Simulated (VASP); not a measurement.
Write the native input for VASP 6.6.1 that does the following.

```
Task                   : single point
Functional             : PBEsol
Dispersion             : D3(BJ)
Potentials or basis    : VASP PAW PBE potentials, release 64 (Co_sv, O)
Cutoff                 : 700 eV
k mesh                 : 11 × 11 × 11
Occupations            : fermi-dirac, width 0.05 eV
Spin                   : collinear spin, ferromagnetic start
Starting moments       : [2.0, 0.0] μB
Dipole correction      : no
Further INCAR settings : ALGO = Normal; EDIFF = 1e-06; NBANDS = 22
```

The structure of CoO lies in POSCAR:

```
CoO
1.0
    0.0000000000      2.1259898853      2.1259898853
    2.1259898853      0.0000000000      2.1259898853
    2.1259898853      2.1259898853      0.0000000000
Co O
1 1
Direct
    0.0000000000      0.0000000000      0.0000000000
    0.5000000000      0.5000000000      0.5000000000
```

The input as run:

INCAR

```
PREC     = Accurate       # precision mode
ENCUT    = 700            # plane-wave cutoff, eV
EDIFF    = 1E-6           # SCF threshold, eV
ISMEAR   = -1             # smearing method
SIGMA    = 0.05           # smearing width, eV
LREAL    = False          # projectors in reciprocal space
LASPH    = True           # aspherical terms in the spheres
NELM     = 200            # most SCF steps
ALGO     = Normal         # electronic algorithm
ISIF     = 2              # what is computed and relaxed
LWAVE    = False          # write WAVECAR
LCHARG   = True           # write CHGCAR
ISPIN    = 2              # spin polarisation
MAGMOM   = 2 0            # initial moments
LORBIT   = 11             # projections on sites
LMAXMIX  = 4              # l up to which the mixer works
GGA      = PS             # functional
IVDW     = 12             # dispersion correction
LELF     = True           # ELF
LVHAR    = True         
NBANDS   = 22             # bands
GGA_COMPAT= False
```

KPOINTS

```
regular mesh
0
Gamma
  11 11 11
```

Potentials or basis: VASP PAW PBE potentials, release 64 (Co_sv, O).

Run with:

```sh
$ cat potpaw_PBE.64/Co_sv/POTCAR potpaw_PBE.64/O/POTCAR > POTCAR
$ mpirun -np 1 vasp_std > vasp.out
```

Results of the run:

```
Pressure                                              : -1.1 GPa
Net moment                                            : 2.94 μB per cell
Site moments                                          : Co +2.52; O +0.31 μB
Valence electrons inside the program's atomic spheres : Co 14.87; O 4.95
Dispersion energy per atom                            : -0.217 eV
```

Caveat: the PAW data sets were made with another functional, which shifts forces and pressure a little; a cell with one magnetic atom can't hold antiferromagnetic order, which such compounds often take.

It took 2.5 min on 1 thread of AMD EPYC 7R43 64-Core Processor (Zen 3), on a shared host, peak memory 0.17 GiB.
